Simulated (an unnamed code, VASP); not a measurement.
Si3BTe2: VASP beside the unnamed code

The input INCAR:

```
PREC = Accurate
ENCUT = 520
EDIFF = 1E-6
ISMEAR = 0
SIGMA = 0.1
LREAL = F
LASPH = T
NELM = 60
ALGO = Normal
ISIF = 2
LWAVE = F
LCHARG = F
GGA = PE
NBANDS = 22
```

File KPOINTS:

```
Automatic mesh
0
Gamma
  4 4 2
```

The input POSCAR:

```
Si3BTe2
1.0
    4.0802221500      0.0000000000      0.0000000000
    0.0000000000      4.0802221500      0.0000000000
    0.0000000000      0.0000000000      8.1891622200
Si B Te
3 1 2
Direct
    0.5000000000      0.5000000000      0.7713942600
    0.5000000000      0.5000000000      0.2286057400
    0.0000000000      0.0000000000      0.5000000000
    0.0000000000      0.0000000000      0.0000000000
    0.5000000000      0.5000000000      0.5000000000
    0.5000000000      0.5000000000      0.0000000000
```

Input for the unnamed code:

```yaml
crystal:
  lattice:
    - [4.08022215, 0.0, 0.0]
    - [0.0, 4.08022215, 0.0]
    - [0.0, 0.0, 8.18916222]
  atoms:
    - { symbol: Si, position: [0.5, 0.5, 0.77139426] }
    - { symbol: Si, position: [0.5, 0.5, 0.22860574] }
    - { symbol: Si, position: [0.0, 0.0, 0.5] }
    - { symbol: B, position: [0.0, 0.0, 0.0] }
    - { symbol: Te, position: [0.5, 0.5, 0.5] }
    - { symbol: Te, position: [0.5, 0.5, 0.0] }
basis:
  ecutwfc: 420
kpoints:
  mp_grid: { grid: [4, 4, 2] }
hamiltonian:
  xc: pbe
scf:
  occupations: { method: gaussian, width: 0.1 }
  lower_state_search: "off"
output:
  forces: true
  stress: true
  eigenvalues: true
```

Alike in both runs: task single point; functional PBE; k mesh 4 × 4 × 2; occupations gaussian, width 0.1 eV; no spin polarisation.

```csv
,VASP,unnamed code
version,VASP 6.6.1,unnamed code
potentials or method,"VASP PAW PBE potentials, release 64 (Si, B, Te)","scalar-relativistic, plane waves, PAW"
plane-wave cutoff (eV),520,420
valence electrons in the cell,27,47
```

```csv
,VASP,unnamed code,unnamed code less VASP
gap on the k mesh at the Fermi level (eV),none,none,-
rms of the force components (eV/Å),4.756,4.811,+0.0549
```

Atom by atom the forces differ by 0.055 eV/Å (rms over components). A gap of «none» marks a metal or a gap that the smearing closes. VASP's potentials hold 27 valence electrons a cell and the unnamed code's 47, so a difference there can come from the potentials and not from the codes.

The k mesh is coarse, so the values compare programs but aren't converged. Spin-orbit coupling is off throughout.

Time and hardware:

|  | VASP | unnamed code |
| --- | --- | --- |
| wall time | not given | 2.2 s |
| run on | 1 core | 1 thread |
| processor | Intel Xeon 6975P-C (Granite Rapids) | Intel Xeon 6975P-C (Granite Rapids) |
| launch command | `mpirun -np 1 vasp_std > vasp.out` | `dft run input.yaml --threads 1 --pin off --max-ram 2560MiB --backend cpu --events-out ev --progress --plain --runs-dir out` |

Each run was timed once on a host shared with other jobs, which can slow it. A run may also have computed things that aren't shown. The unnamed code was a development build.
